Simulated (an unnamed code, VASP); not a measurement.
# MgO in VASP and in the unnamed code

```xyz
4
Lattice="3.3078 0.0000 0.0000 -1.6539 2.8646 0.0000 0.0000 0.0000 4.9829" Properties=species:S:1:pos:R:3 pbc="T T T"
Mg    0.0000    1.9098    0.0108
Mg    1.6539    0.9549    2.5022
O     0.0000    1.9098    2.0053
O     1.6539    0.9549    4.4968
```

Alike in both runs: task single point; functional LDA; k mesh 6 × 6 × 4; occupations gaussian, width 0.1 eV; no spin polarisation.

```csv
,VASP,unnamed code
version,VASP 6.6.1,unnamed code
potentials or method,"VASP PAW LDA potentials, release 64 (Mg_sv, O)","scalar-relativistic, plane waves, PAW"
plane-wave cutoff (eV),840,420
valence electrons in the cell,32,32
```

```tsv
	VASP	unnamed code	unnamed code less VASP
gap on the k mesh at the Fermi level (eV)	3.37	3.36	-0.005
least direct gap on the mesh (eV)	3.37	3.36	-0.005
pressure (GPa)	-3.9	-4.2	-0.35
traceless stress, the component that is largest in VASP (GPa)	0.23	0.33	+0.100
rms of the force components (eV/Å)	0.019	0.022	+0.0034
```

The unnamed code warns that its potentials were made for another functional, while VASP's fit it. LDA's correlation is that of Perdew and Zunger in VASP and of Perdew and Wang (1992) in the unnamed code. Atom by atom the forces differ by 0.003 eV/Å (rms over components).

Cost of the runs:

- unnamed code: 1.1 s of wall time on 2 threads of an Intel Xeon at 2.3 GHz, started by `dft run input.yaml --threads 2 --pin off --max-ram 6144MiB --backend cpu --events-out ev --progress --plain --runs-dir out`.

Each time is that of a single run on a host shared with other jobs, which can slow it. A run may also have computed things that aren't shown. The unnamed code was a development build. These times show the scale of the cost.
